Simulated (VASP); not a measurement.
ScAl3:

```
Sc Al
1.0
     4.08781    0.00000    0.00000
     0.00000    4.08781    0.00000
     0.00000    0.00000    4.08781
Sc Al
1 3
Direct
  0.00000 0.00000 0.00000
  0.50000 0.00000 0.50000
  0.00000 0.50000 0.50000
  0.50000 0.50000 0.00000
```

| Quantity | Value |
| --- | --- |
| Program | VASP 6.6.1 |
| Task | relaxation of cell and atoms |
| Functional | LDA |
| Potentials or basis | VASP PAW LDA potentials, release 64 (Sc_sv, Al) |
| Cutoff | 500 eV |
| k mesh | 10 × 10 × 10 |
| Occupations | gaussian, width 0.1 eV |
| Spin | no spin polarisation |

At the start: pressure -3.6 GPa; volume 17.08 Å³/atom.

Task: Where does the relaxation end?

Result: Over 3 steps the energy falls by 7.8 meV/atom and the volume is 16.41 Å³/atom (-3.9 %); space group Pm-3m (No. 221, to 0.1 Å) before and after.

The path:
```tsv
step	energy change (eV)	largest force (eV/Å)	pressure (GPa)	volume (Å³)
1	0.0000	0.0000	-3.57	68.31
2	-0.0262	0.0000	1.56	64.61
3	-0.0310	0.0000	0.00	65.62
```

Final structure:
```yaml
crystal:
  lattice:
    - [4.03349, 0.00000, 0.00000]
    - [0.00000, 4.03349, 0.00000]
    - [0.00000, 0.00000, 4.03349]
  atoms:
    - { symbol: Sc, position: [0.00000, 0.00000, 0.00000] }
    - { symbol: Al, position: [0.50000, 0.00000, 0.50000] }
    - { symbol: Al, position: [0.00000, 0.50000, 0.50000] }
    - { symbol: Al, position: [0.50000, 0.50000, 0.00000] }
```

Cost: the LDA cell relaxation behind this (4 atoms in its input) took 93 s of wall time on one MPI rank of Intel Xeon (Emerald Rapids). Command: `mpirun -np 1 vasp_std > vasp.out`. The host was shared with other jobs, which can slow a run.
